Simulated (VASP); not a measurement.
# Li in VASP: notebook

Runs on Li. Level: PBE. Tasks: single point.

Program: VASP 6.6.1. These are calculated values, not measurements. Logs are shortened: lines on timing, memory, paths and dates and some standing lists are left out, and cuts for length are marked.

## 1. The cell of the first run

Symmetry: Cmcm, No. 63, orthorhombic system. Conventional cell: a = 3.144 Å, b = 5.177 Å, c = 4.976 Å, α = 90.00°, β = 90.00°, γ = 90.00°. Within 4.0 Å of Li (site symmetry m2m) lie 12 Li at 3.03 to 3.14 Å.

## 2. Single point, PBE

File INCAR:

```
ALGO = Normal
EDIFF = 1E-6
ENCUT = 520
GGA = PE
ISIF = 2
ISMEAR = 0
LASPH = T
LCHARG = T
LELF = T
LREAL = F
LVHAR = T
LWAVE = F
NBANDS = 10
NELM = 100
PREC = Accurate
SIGMA = 0.1
```

File KPOINTS:

```
k-points
0
Gamma
  6 6 4
```

File POSCAR:

```
Li
1.0
    1.5718491501     -2.5887382887      0.0000000000
    1.5718491501      2.5887382887      0.0000000000
    0.0000000000      0.0000000000      4.9764755028
Li
2
Direct
    0.8259461629      0.1740538371      0.7500000000
    0.1740538371      0.8259461629      0.2500000000
```

Potentials or basis: VASP PAW PBE potentials, release 64 (Li_sv).

Command:

```console
$ cat potpaw_PBE.64/Li_sv/POTCAR > POTCAR
$ mpirun -np 1 vasp_std > vasp.out
```

OUTCAR:

```text
EDIFF = 1E-6
   ENCUT = 520
   GGA = PE
   ISIF = 2
   ISMEAR = 0
   LASPH = T
   LREAL = F
   NELM = 100
   PREC = Accurate

 ion  position               nearest neighbor table
   1  0.826  0.174  0.750-
   2  0.174  0.826  0.250-

  LATTYP: Found a base centered orthorhombic cell.
 ALAT       =     3.1436983002
 B/A-ratio  =     1.6469381229
 C/A-ratio  =     1.5830003479

  Lattice vectors:

 A1 = (   1.5718491501,  -2.5887382887,   0.0000000000)
 A2 = (   1.5718491501,   2.5887382887,   0.0000000000)
 A3 = (   0.0000000000,   0.0000000000,   4.9764755028)

Analysis of symmetry for initial positions (statically):
=====================================================================
 Subroutine PRICEL returns:
 Original cell was already a primitive cell.

 Routine SETGRP: Setting up the symmetry group for a
 base centered orthorhombic supercell.

 Subroutine GETGRP returns: Found  8 space group operations
 (whereof  4 operations were pure point group operations)
 out of a pool of  8 trial point group operations.

The static configuration has the point symmetry C_2h.
 The point group associated with its full space group is D_2h.

Analysis of symmetry for dynamics (positions and initial velocities):
=====================================================================
 Subroutine PRICEL returns:
 Original cell was already a primitive cell.

 Routine SETGRP: Setting up the symmetry group for a
 base centered orthorhombic supercell.

 Subroutine GETGRP returns: Found  8 space group operations
 (whereof  4 operations were pure point group operations)
 out of a pool of  8 trial point group operations.

The dynamic configuration has the point symmetry C_2h.
 The point group associated with its full space group is D_2h.

 Subroutine INISYM returns: Found  8 space group operations
 (whereof  4 operations are pure point group operations),
 and found     1 'primitive' translations

----------------------------------------------------------------------------------------

                                     Primitive cell

  volume of cell :      40.4996

  direct lattice vectors                    reciprocal lattice vectors
     1.571849150 -2.588738289  0.000000000     0.318096682 -0.193144283  0.000000000
     1.571849150  2.588738289  0.000000000     0.318096682  0.193144283  0.000000000
[... 91 lines left out ...]
   ISIF   =      2    stress and relaxation
   ISYM   =      2    0-nonsym 1-usesym 2-fastsym
   POTIM  = 0.5000    time-step for ionic-motion
   TEBEG  =    0.0;   TEEND  =   0.0 temperature during run
   PSTRESS=    0.0 pullay stress
   NELECT =       6.0000    total number of electrons
   NUPDOWN=      -1.0000    fix difference up-down
   EMIN   =  10.00;   EMAX   =-10.00  energy-range for DOS
   EFERMI =   0.00;   METHOD = LEGACY
   ISMEAR =     0;   SIGMA  =   0.10  broadening in eV -4-tet -1-fermi 0-gaus
   EFERMI_NEDOS =   21; number of points for ismear=-14 and -15
   IALGO  =     38    algorithm
   IMIX   =      4    mixing-type and parameters
     AMIX     =   0.40;   BMIX     =  1.00
     AMIX_MAG =   1.60;   BMIX_MAG =  1.00
  volume/ion in A,a.u.               =      20.25       136.65
  Fermi-wavevector in a.u.,A,eV,Ry     =   0.866247  1.636969 10.209587  0.750383
  Thomas-Fermi vector in A             =   1.984608
   LORBIT       =      0    0 simple, 1 ext, 2 COOP (PROOUT), +10 PAW based schemes
   GGA     = PE    functional components
   LHFCALC =     F    Hartree Fock is set to
   AEXX    =    0.0000 exact exchange contribution
   IVDW    =     0    specifies the selected vdW correction
   LEPSILON=     F    determine dielectric tensor
   LRPA    =     F    only Hartree local field effects (RPA)
 non-spin polarized calculation
 Gauss-broadening in eV      SIGMA  =   0.10
  energy-cutoff  :      520.00
  volume of cell :       40.50
 maximum number of plane-waves:      1114
 NGX is ok and might be reduce to    24

 number of electron       6.0000009 magnetization

 Free energy of the ion-electron system (eV)
  ---------------------------------------------------
  ext. energy  EPLUGINS =         0.00000000
  ---------------------------------------------------
  free energy    TOTEN  =        -3.81254927 eV

  energy without entropy =       -3.80821758  energy(sigma->0) =       -3.81038343

 E-fermi :   0.5508     XC(G=0):  -7.0467

 val. band max:        0.5217551200   @ k =   0.5000   0.3333   0.2500
 cond. band min:       0.6456424469   @ k =   0.0000   0.0000   0.0000
 fundamental gap:      0.1238873270
 Fermi energy:         0.5508142646

 k-point     1 :       0.0000    0.0000    0.0000
  band No.  band energies     occupation
      1     -45.9005      2.00000
      2     -45.8821      2.00000
      3      -2.9339      2.00000
      4       0.6456      0.17990
      5       3.5990      0.00000
      6      12.5826      0.00000
      7      13.3364      0.00000
      8      14.1973      0.00000
      9      14.6623      0.00000
     10      15.1830      0.00000
[... 287 lines left out ...]
 k-point    24 :       0.5000    0.3333    0.2500
  band No.  band energies     occupation
      1     -45.8807      2.00000
      2     -45.8762      2.00000
      3       0.5218      1.31890
      4       2.4823      0.00000
      5       4.4932      0.00000
      6       5.9135      0.00000
      7       6.7686      0.00000
      8       8.8351      0.00000
      9      10.5685      0.00000
     10      12.1515      0.00000

 [... further k-points ...]

------------------------ aborting loop because EDIFF is reached ----------------------------------------

  FORCE on cell =-STRESS in cart. coord.  units (eV):
  Direction    XX          YY          ZZ          XY          YZ          ZX
  --------------------------------------------------------------------------------------
  -------------------------------------------------------------------------------------
  Total        0.0130412      0.1703508     -0.2231545      0.0000000      0.0000000      0.0000000
  in kB        0.5159140      6.7391324     -8.8280635      0.0000000      0.0000000      0.0000000
  external PRESSURE =      -0.5243390 kB  Pullay stress =       0.0000000 kB

 VOLUME and BASIS-vectors are now :
 -----------------------------------------------------------------------------
  energy-cutoff  :      520.00
  volume of cell :       40.50
      direct lattice vectors                 reciprocal lattice vectors
     1.571849150 -2.588738289  0.000000000     0.318096682 -0.193144283  0.000000000
     1.571849150  2.588738289  0.000000000     0.318096682  0.193144283  0.000000000
     0.000000000  0.000000000  4.976475503     0.000000000  0.000000000  0.200945428

 POSITION                                       TOTAL-FORCE (eV/Angst)
 -----------------------------------------------------------------------------------
      1.57185     -1.68758      3.73236         0.000000      0.002801      0.000000
      1.57185      1.68758      1.24412         0.000000     -0.002801     -0.000000
 -----------------------------------------------------------------------------------
    total drift:                                0.000000     -0.000000      0.000000

  FREE ENERGIE OF THE ION-ELECTRON SYSTEM (eV)
  ---------------------------------------------------
  free  energy   TOTEN  =        -3.8125492692 eV

  energy  without entropy=       -3.8082175822  energy(sigma->0) =       -3.81038343
```

OSZICAR:

```text
N       E                     dE             d eps       ncg     rms          rms(c)
DAV:   1     0.172791178791E+02    0.17279E+02   -0.32588E+03   780   0.571E+02
DAV:   2    -0.869909864370E+00   -0.18149E+02   -0.17659E+02   996   0.108E+02
DAV:   3    -0.373124701629E+01   -0.28613E+01   -0.28368E+01  1296   0.330E+01
DAV:   4    -0.381546446335E+01   -0.84217E-01   -0.84196E-01  1036   0.503E+00
DAV:   5    -0.381588702948E+01   -0.42257E-03   -0.42255E-03  1046   0.460E-01    0.305E-01
DAV:   6    -0.381362677002E+01    0.22603E-02   -0.64809E-04  1380   0.114E-01    0.175E-01
DAV:   7    -0.381255217659E+01    0.10746E-02   -0.13553E-03  1436   0.166E-01    0.395E-02
DAV:   8    -0.381254901082E+01    0.31658E-05   -0.21448E-05   918   0.411E-02    0.214E-03
DAV:   9    -0.381254926922E+01   -0.25840E-06   -0.10255E-06   992   0.995E-03
   1 F= -.38125493E+01 E0= -.38103834E+01  d E =-.433169E-02
```

Run time: 6.8 s. Hardware: 1 thread of Intel Xeon Platinum 8559C (Emerald Rapids), shared host; peak memory 0.15 GiB.

Results:

```yaml
Free_energy: -3.8125 eV
Band_gap_on_the_k_mesh: zero (bands 3 and 4 overlap by 4.56 eV)
```

Forces on the atoms (eV/Å):
```
Li   0.000  0.003  0.000
Li   0.000 -0.003  0.000
```

Caveat: the k points lie up to 0.39 Å⁻¹ apart, too coarse for converged energies and pressures of a metal; the cutoff is under 1.25 times the usual one of these potentials, so pressure, stress and relaxed cells hold a basis-set (Pulay) error.

## 3. Single point, PBE

File INCAR:

```
  PREC = Accurate
  ENCUT = 520
  EDIFF = 1E-7
  ISMEAR = 0
  SIGMA = 0.2
  LREAL = F
  LASPH = T
  NELM = 80
  ALGO = Normal
  ISIF = 2
  LWAVE = F
  LCHARG = F
  GGA = PE
  NBANDS = 14
```

File KPOINTS:

```
Automatic mesh
0
Gamma
  8 4 4
```

File POSCAR:

```
Li
1.0
   -0.0023093009     -3.1436942551     -0.0044832684
   -5.1774731790     -0.0045620157      0.0037918368
    0.0040028130     -0.0002479115     -4.9764738868
Li
4
Direct
   -0.2497885489     -0.0755718180     -0.0001166455
    0.2490547583      0.0750199151      0.5003936073
    0.2516094814      0.4255004246      0.0001810029
   -0.2508756908      0.5750514783      0.4995420353
```

Potentials or basis: VASP PAW PBE potentials, release 64 (Li_sv).

Command:

```console
$ cat potpaw_PBE.64/Li_sv/POTCAR > POTCAR
$ mpirun -np 1 vasp_std > vasp.out
```

Wall time 30 s (1 thread of Intel Xeon Platinum 8559C (Emerald Rapids), shared host); peak memory 0.2 GiB.

Results (log left out):

```yaml
Free_energy: -7.6520 eV
Largest_force: 0.008 eV/Å
Band_gap_on_the_k_mesh: zero (bands 6 and 7 overlap by 2.26 eV)
```

Forces in eV/Å, atoms in the order of the input:
```
Li  -0.007 -0.002 -0.003
Li   0.000  0.001  0.004
Li   0.007  0.003  0.003
Li   0.000 -0.002 -0.004
```

Levels at points of the mesh, in eV from the Fermi level:
| k point | band 4 | band 5 | band 6 | band 7 | band 8 | band 9 |
| --- | --- | --- | --- | --- | --- | --- |
| (0.00, 0.00, 0.00) | -46.50 | -3.56 | 0.02 | 0.02 | 1.41 | 2.97 |
| (0.50, 0.00, 0.00) | -46.50 | -0.71 | -0.71 | 3.17 | 3.18 | 3.70 |
| (0.00, 0.50, 0.00) | -46.50 | -2.52 | -2.52 | 1.38 | 1.39 | 3.30 |
| (0.50, 0.50, 0.00) | -46.50 | -0.15 | -0.15 | 0.83 | 0.86 | 4.60 |
| (0.00, 0.00, 0.50) | -46.51 | -2.44 | -2.44 | 0.90 | 0.91 | 3.66 |
| (0.50, 0.00, 0.50) | -46.51 | 0.36 | 0.37 | 0.37 | 0.38 | 4.66 |
| (0.00, 0.50, 0.50) | -46.51 | -1.38 | -1.38 | -1.37 | -1.37 | 7.74 |
| (0.50, 0.50, 0.50) | -46.51 | 0.56 | 0.56 | 0.56 | 0.58 | 3.40 |

Caveat: the cutoff is under 1.25 times the usual one of these potentials, so pressure, stress and relaxed cells hold a basis-set (Pulay) error.

## 4. Single point, PBE

File INCAR:

```
  PREC = Accurate
  ENCUT = 520
  EDIFF = 1E-7
  ISMEAR = 0
  SIGMA = 0.1
  LREAL = F
  LASPH = T
  NELM = 100
  ALGO = Fast
  ISIF = 2
  LWAVE = F
  LCHARG = F
  GGA = PE
  NBANDS = 10
```

File KPOINTS:

```
Automatic mesh
0
Gamma
  20 20 12
```

File POSCAR:

```
Li
1.0
    1.5254668913     -2.6428767406      0.0000000000
    1.5254668913      2.6428767406      0.0000000000
    0.0000000000      0.0000000000      5.0152465502
Li
2
Direct
    0.8332131463      0.1667868537      0.7500000000
    0.1667868537      0.8332131463      0.2500000000
```

Command:

```console
$ cat potpaw_PBE.64/Li_sv/POTCAR > POTCAR
$ mpirun -np 1 vasp_std > vasp.out
```

It took 2.8 min on 1 thread of Intel Xeon Platinum 8559C (Emerald Rapids), shared host; peak memory 0.33 GiB.

Results (log left out):

```yaml
Free_energy: -3.8147 eV
Band_gap_on_the_k_mesh: zero (bands 3 and 4 overlap by 4.49 eV)
```

Levels at points of the mesh, in eV from the Fermi level:
```tsv
k point	band 1	band 2	band 3	band 4	band 5	band 6	band 7	band 8
(0.00, 0.00, 0.00)	-46.53	-46.51	-3.57	-0.05	2.88	12.55	12.55	13.93
(0.50, 0.00, 0.00)	-46.51	-46.50	-0.07	1.05	4.68	5.83	6.22	7.87
(0.50, 0.50, 0.00)	-46.51	-46.50	-0.08	1.05	4.68	5.83	6.22	7.87
(0.00, 0.00, 0.50)	-46.52	-46.52	-2.46	-2.46	7.89	7.89	13.45	13.45
(0.50, 0.00, 0.50)	-46.50	-46.50	0.69	0.69	3.52	3.52	9.87	9.87
(0.50, 0.50, 0.50)	-46.50	-46.50	0.68	0.68	3.51	3.51	9.88	9.88
```

Caveat: the cutoff is under 1.25 times the usual one of these potentials, so pressure, stress and relaxed cells hold a basis-set (Pulay) error.

## 5. Summary

```tsv
cell	k mesh	smearing	gap on the mesh (eV)
a = 3.029, b = 3.029, c = 4.976 Å, angles 90.0, 90.0, 117.5°, 2 atoms, atomic positions A	6 × 6 × 4	gaussian 0.1 eV	none
a = 3.144, b = 5.177, c = 4.976 Å, angles 90.1, 89.9, 89.9°, 4 atoms, atomic positions B	8 × 4 × 4	gaussian 0.2 eV	none
a = 3.052, b = 3.052, c = 5.015 Å, angles 90.0, 90.0, 120.0°, 2 atoms, atomic positions C	20 × 20 × 12	gaussian 0.1 eV	none
```

Alike in all rows: task single point; level PBE; potentials or basis VASP PAW PBE potentials, release 64 (Li_sv); no spin polarisation; cutoff (eV) 520.

Caveats: some runs use coarse meshes; the cutoff is under 1.25 times the usual one of these potentials, so pressure, stress and relaxed cells hold a basis-set (Pulay) error.

Absolute energies hang on the potentials; compare differences alone.

The gap in the log of VASP goes by the Fermi energy; the results here count the filled bands.